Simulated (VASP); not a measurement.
# GaSb (zincblende type) (F-43m) in VASP: single point with PBE

Aim: the single point of GaSb (zincblende type) with PBE.

All numbers are computed with VASP 6.6.1; they aren't measurements. Logs are shortened: lines on timing, memory, paths and dates and some standing lists are left out, and cuts for length are marked.

## 1. The cell of the first run

The structure is cubic, space group F-43m (No. 216). Conventional cell: a = 6.214 Å, b = 6.214 Å, c = 6.214 Å, α = 90.00°, β = 90.00°, γ = 90.00°. Ga (site symmetry -43m) has 4 Sb at 2.69 Å within 3.5 Å. Within 3.5 Å of Sb (site symmetry -43m) lie 4 Ga at 2.69 Å.

## 2. Single point, PBE

POSCAR reads:

```
GaSb
1.0
    0.0000000000      3.1072325060      3.1072325060
    3.1072325060      0.0000000000      3.1072325060
    3.1072325060      3.1072325060      0.0000000000
Ga Sb
1 1
Direct
    0.0000000000      0.0000000000      0.0000000000
    0.2500000000      0.2500000000      0.2500000000
```

INCAR.step1 reads:

```
SYSTEM = GaSb
ALGO = Normal
EDIFF = 1E-6
ENCUT = 400
GGA = PE
GGA_COMPAT = .False.
ISIF = 2
ISMEAR = -1
LASPH = .True.
LCHARG = .True.
LORBIT = 11
LREAL = .False.
LWAVE = .False.
NBANDS = 16
NEDOS = 2001
NELM = 120
PREC = Accurate
SIGMA = 0.05
```

KPOINTS.step1 reads:

```
k-points
0
Gamma
  12 12 12
  0 0 0
```

INCAR.step2 reads:

```
SYSTEM = GaSb
ALGO = Normal
EDIFF = 1E-6
ENCUT = 400
GGA = PE
GGA_COMPAT = .False.
ICHARG = 11
ISIF = 2
ISMEAR = -5
LASPH = .True.
LCHARG = .False.
LORBIT = 11
LREAL = .False.
LWAVE = .False.
NBANDS = 16
NEDOS = 2001
NELM = 120
PREC = Accurate
SIGMA = 0.05
```

KPOINTS.step2 reads:

```
k-points
0
Gamma
  18 18 18
  0 0 0
```

Potentials or basis: VASP PAW PBE potentials, release 64 (Ga_d, Sb).

Started as:

```sh
> cat potpaw_PBE.64/Ga_d/POTCAR potpaw_PBE.64/Sb/POTCAR > POTCAR
> cp INCAR.step1 INCAR
> cp KPOINTS.step1 KPOINTS
> mpirun -np 1 vasp_std > vasp.out
> cp INCAR.step2 INCAR
> cp KPOINTS.step2 KPOINTS
> mpirun -np 1 vasp_std > vasp.out
```

OUTCAR:

```text
SYSTEM = GaSb
   EDIFF = 1E-6
   ENCUT = 400
   GGA = PE
   ICHARG = 11
   ISIF = 2
   ISMEAR = -5
   LASPH = .True.
   LORBIT = 11
   LREAL = .False.
   NELM = 120
   PREC = Accurate

 ion  position               nearest neighbor table
   1  0.000  0.000  0.000-   2 2.69   2 2.69   2 2.69   2 2.69
   2  0.250  0.250  0.250-   1 2.69   1 2.69   1 2.69   1 2.69

  LATTYP: Found a face centered cubic cell.
 ALAT       =     6.2144650120

  Lattice vectors:

 A1 = (   0.0000000000,   3.1072325060,   3.1072325060)
 A2 = (   3.1072325060,   0.0000000000,   3.1072325060)
 A3 = (   3.1072325060,   3.1072325060,   0.0000000000)

Analysis of symmetry for initial positions (statically):
=====================================================================
 Subroutine PRICEL returns:
 Original cell was already a primitive cell.

 Routine SETGRP: Setting up the symmetry group for a
 face centered cubic supercell.

 Subroutine GETGRP returns: Found 24 space group operations
 (whereof 24 operations were pure point group operations)
 out of a pool of 48 trial point group operations.

The static configuration has the point symmetry T_d .

Analysis of symmetry for dynamics (positions and initial velocities):
=====================================================================
 Subroutine PRICEL returns:
 Original cell was already a primitive cell.

 Routine SETGRP: Setting up the symmetry group for a
 face centered cubic supercell.

 Subroutine GETGRP returns: Found 24 space group operations
 (whereof 24 operations were pure point group operations)
 out of a pool of 48 trial point group operations.

The dynamic configuration has the point symmetry T_d .

 Subroutine INISYM returns: Found 24 space group operations
 (whereof 24 operations are pure point group operations),
 and found     1 'primitive' translations

----------------------------------------------------------------------------------------

                                     Primitive cell

  volume of cell :      60.0000

  direct lattice vectors                    reciprocal lattice vectors
     0.000000000  3.107232506  3.107232506    -0.160914897  0.160914897  0.160914897
     3.107232506  0.000000000  3.107232506     0.160914897 -0.160914897  0.160914897
     3.107232506  3.107232506  0.000000000     0.160914897  0.160914897 -0.160914897

  length of vectors
     4.394290351  4.394290351  4.394290351     0.278712778  0.278712778  0.278712778

  position of ions in fractional coordinates (direct lattice)
     0.000000000  0.000000000  0.000000000
     0.250000000  0.250000000  0.250000000

  ion indices of the primitive-cell ions
   primitive index   ion index
                 1           1
                 2           2

----------------------------------------------------------------------------------------

 KPOINTS: k-points

Automatic generation of k-mesh.
 Grid dimensions read from file:
 generate k-points for:   18   18   18

 Generating k-lattice:

  Cartesian coordinates                     Fractional coordinates (reciprocal lattice)
    -0.008939717  0.008939717  0.008939717     0.055555556  0.000000000  0.000000000
     0.008939717 -0.008939717  0.008939717     0.000000000  0.055555556  0.000000000
     0.008939717  0.008939717 -0.008939717     0.000000000  0.000000000  0.055555556

  Length of vectors
     0.015484043  0.015484043  0.015484043

  Shift w.r.t. Gamma in fractional coordinates (k-lattice)
     0.000000000  0.000000000  0.000000000

 TETIRR: Found    806 inequivalent tetrahedra from    34992

 Subroutine IBZKPT returns following result:
 ===========================================

 Found    195 irreducible k-points:

 Following reciprocal coordinates:
            Coordinates               Weight
  0.000000  0.000000  0.000000      1.000000
  0.055556  0.000000  0.000000      8.000000
  0.111111  0.000000  0.000000      8.000000
  0.166667  0.000000  0.000000      8.000000
  0.222222  0.000000  0.000000      8.000000
  0.277778  0.000000  0.000000      8.000000
[... 16 lines left out ...]
 -0.277778  0.055556  0.000000     24.000000
 -0.222222  0.055556  0.000000     24.000000
 [... further k-points ...]
   k-points           NKPTS =    195   k-points in BZ     NKDIM =    195   number of bands    NBANDS=     16
   number of dos      NEDOS =   2001   number of ions     NIONS =      2
   total plane-waves  NPLWV =  27000
   dimension x,y,z NGX =    30 NGY =   30 NGZ =   30
   dimension x,y,z NGXF=    60 NGYF=   60 NGZF=   60
   ions per type =               1   1
   NGX,Y,Z   is equivalent  to a cutoff of  11.35, 11.35, 11.35 a.u.
   NGXF,Y,Z  is equivalent  to a cutoff of  22.70, 22.70, 22.70 a.u.
 SYSTEM =  GaSb
   PREC   = accura    normal or accurate (medium, high low for compatibility)
   ISTART =      0    job   : 0-new  1-cont  2-samecut
   ICHARG =     11    charge: 1-file 2-atom 10-const
   ISPIN  =      1    spin polarized calculation?
   LNONCOLLINEAR =      F non collinear calculations
   LSORBIT =      F    spin-orbit coupling
   LASPH  =      T    aspherical Exc in radial PAW
   ENCUT  =  400.0 eV  29.40 Ry    5.42 a.u.   7.17  7.17  7.17*2*pi/ulx,y,z
   NELM   =    120;   NELMIN=  2; NELMDL=  0     # of ELM steps
   EDIFF  = 0.1E-05   stopping-criterion for ELM
   LREAL  =      F    real-space projection
[... 7 lines left out ...]
   TEBEG  =    0.0;   TEEND  =   0.0 temperature during run
   PSTRESS=    0.0 pullay stress
   NELECT =      18.0000    total number of electrons
   NUPDOWN=      -1.0000    fix difference up-down
   EMIN   =  10.00;   EMAX   =-10.00  energy-range for DOS
   EFERMI =   0.00;   METHOD = LEGACY
   ISMEAR =    -5;   SIGMA  =   0.05  broadening in eV -4-tet -1-fermi 0-gaus
   EFERMI_NEDOS =   21; number of points for ismear=-14 and -15
   IALGO  =     38    algorithm
   IMIX   =      4    mixing-type and parameters
     AMIX     =   0.40;   BMIX     =  1.00
     AMIX_MAG =   1.60;   BMIX_MAG =  1.00
  volume/ion in A,a.u.               =      30.00       202.45
  Fermi-wavevector in a.u.,A,eV,Ry     =   1.095928  2.071003 16.341381  1.201058
  Thomas-Fermi vector in A             =   2.232260
   LORBIT       =     11    0 simple, 1 ext, 2 COOP (PROOUT), +10 PAW based schemes
   GGA     = PE    functional components
   LHFCALC =     F    Hartree Fock is set to
   AEXX    =    0.0000 exact exchange contribution
   IVDW    =     0    specifies the selected vdW correction
   LEPSILON=     F    determine dielectric tensor
   LRPA    =     F    only Hartree local field effects (RPA)
 non-spin polarized calculation
 Fermi weights with tetrahedron method with Bloechl corrections
  energy-cutoff  :      400.00
  volume of cell :       60.00
 maximum number of plane-waves:      1113
 NGX is ok and might be reduce to    30

 number of electron      18.0000017 magnetization

 Free energy of the ion-electron system (eV)
  ---------------------------------------------------
  ext. energy  EPLUGINS =         0.00000000
  ---------------------------------------------------
  free energy    TOTEN  =        -7.37179375 eV

  energy without entropy =       -7.37179375  energy(sigma->0) =       -7.37179375

 E-fermi :   4.4030     XC(G=0):  -8.8859

 val. band max:        4.4015923028   @ k =   0.0000   0.0000   0.0000
 cond. band min:       4.4015926412   @ k =   0.0000   0.0000   0.0000
 fundamental gap:      0.0000003384
 Fermi energy:         4.4029959437

 k-point     1 :       0.0000    0.0000    0.0000
  band No.  band energies     occupation
      1     -10.5446      2.00000
      2     -10.5446      2.00000
      3     -10.5446      2.00000
      4     -10.5008      2.00000
      5     -10.5008      2.00000
      6      -6.7590      2.00000
[... 8 lines left out ...]
     15      12.9044      0.00000
     16      12.9044      0.00000

 k-point     2 :       0.0556    0.0000    0.0000
  band No.  band energies     occupation
      1     -10.5453      2.00000
      2     -10.5443      2.00000
      3     -10.5443      2.00000
      4     -10.5010      2.00000
      5     -10.5010      2.00000
      6      -6.7290      2.00000
[... 8 lines left out ...]
     15      12.6313      0.00000
     16      12.6313      0.00000

 k-point     3 :       0.1111    0.0000    0.0000
  band No.  band energies     occupation
      1     -10.5472      2.00000
      2     -10.5434      2.00000
      3     -10.5434      2.00000
      4     -10.5011      2.00000
      5     -10.5011      2.00000
      6      -6.6396      2.00000
[... 8 lines left out ...]
     15      12.2427      0.00000
     16      12.2427      0.00000

 k-point     4 :       0.1667    0.0000    0.0000
  band No.  band energies     occupation
      1     -10.5503      2.00000
      2     -10.5420      2.00000
      3     -10.5420      2.00000
      4     -10.5012      2.00000
      5     -10.5012      2.00000
      6      -6.4936      2.00000
[... 8 lines left out ...]
     15      11.9750      0.00000
     16      11.9750      0.00000
[... 324 lines left out ...]
 k-point    22 :      -0.3333    0.0556    0.0000
  band No.  band energies     occupation
      1     -10.5631      2.00000
      2     -10.5370      2.00000
      3     -10.5365      2.00000
      4     -10.5016      2.00000
      5     -10.5008      2.00000
      6      -5.6788      2.00000
[... 8 lines left out ...]
     15      12.1953      0.00000
     16      13.2678      0.00000

 k-point    23 :      -0.2778    0.0556    0.0000
  band No.  band energies     occupation
      1     -10.5597      2.00000
      2     -10.5384      2.00000
      3     -10.5377      2.00000
      4     -10.5018      2.00000
      5     -10.5009      2.00000
      6      -5.9452      2.00000
[... 8 lines left out ...]
     15      11.7656      0.00000
     16      12.7582      0.00000

 k-point    24 :      -0.2222    0.0556    0.0000
  band No.  band energies     occupation
      1     -10.5560      2.00000
      2     -10.5401      2.00000
      3     -10.5391      2.00000
      4     -10.5018      2.00000
      5     -10.5010      2.00000
      6      -6.1949      2.00000
[... 8 lines left out ...]
     15      11.6666      0.00000
     16      12.4344      0.00000

 [... further k-points ...]

------------------------ aborting loop because EDIFF is reached ----------------------------------------

  FORCE on cell =-STRESS in cart. coord.  units (eV):
  Direction    XX          YY          ZZ          XY          YZ          ZX
  --------------------------------------------------------------------------------------
  -------------------------------------------------------------------------------------
  Total       -0.0741747     -0.0741747     -0.0741747      0.0000000      0.0000000     -0.0000000
  in kB       -1.9806839     -1.9806839     -1.9806839      0.0000000      0.0000000     -0.0000000
  external PRESSURE =      -1.9806839 kB  Pullay stress =       0.0000000 kB

 VOLUME and BASIS-vectors are now :
 -----------------------------------------------------------------------------
  energy-cutoff  :      400.00
  volume of cell :       60.00
      direct lattice vectors                 reciprocal lattice vectors
     0.000000000  3.107232506  3.107232506    -0.160914897  0.160914897  0.160914897
     3.107232506  0.000000000  3.107232506     0.160914897 -0.160914897  0.160914897
     3.107232506  3.107232506  0.000000000     0.160914897  0.160914897 -0.160914897

 POSITION                                       TOTAL-FORCE (eV/Angst)
 -----------------------------------------------------------------------------------
      0.00000      0.00000      0.00000        -0.000000     -0.000000     -0.000000
      1.55362      1.55362      1.55362         0.000000      0.000000      0.000000
 -----------------------------------------------------------------------------------
    total drift:                               -0.000000     -0.000000     -0.000000

  FREE ENERGIE OF THE ION-ELECTRON SYSTEM (eV)
  ---------------------------------------------------
  free  energy   TOTEN  =        -7.3717937481 eV

  energy  without entropy=       -7.3717937481  energy(sigma->0) =       -7.37179375

 total charge

# of ion       s       p       d       tot
------------------------------------------
    1        0.913   0.722   9.957  11.592
    2        1.135   1.310   0.025   2.470
--------------------------------------------------
tot          2.047   2.032   9.982  14.062
```

Run time: 2.4 min. Hardware: 1 thread of Intel Xeon 8481C, shared host; peak memory 0.26 GiB.

What came out:

```
Valence electrons inside the program's atomic spheres : Ga 11.59; Sb 2.47
```

Caveat: spin-orbit coupling is left out, which moves the levels of the heavy elements.
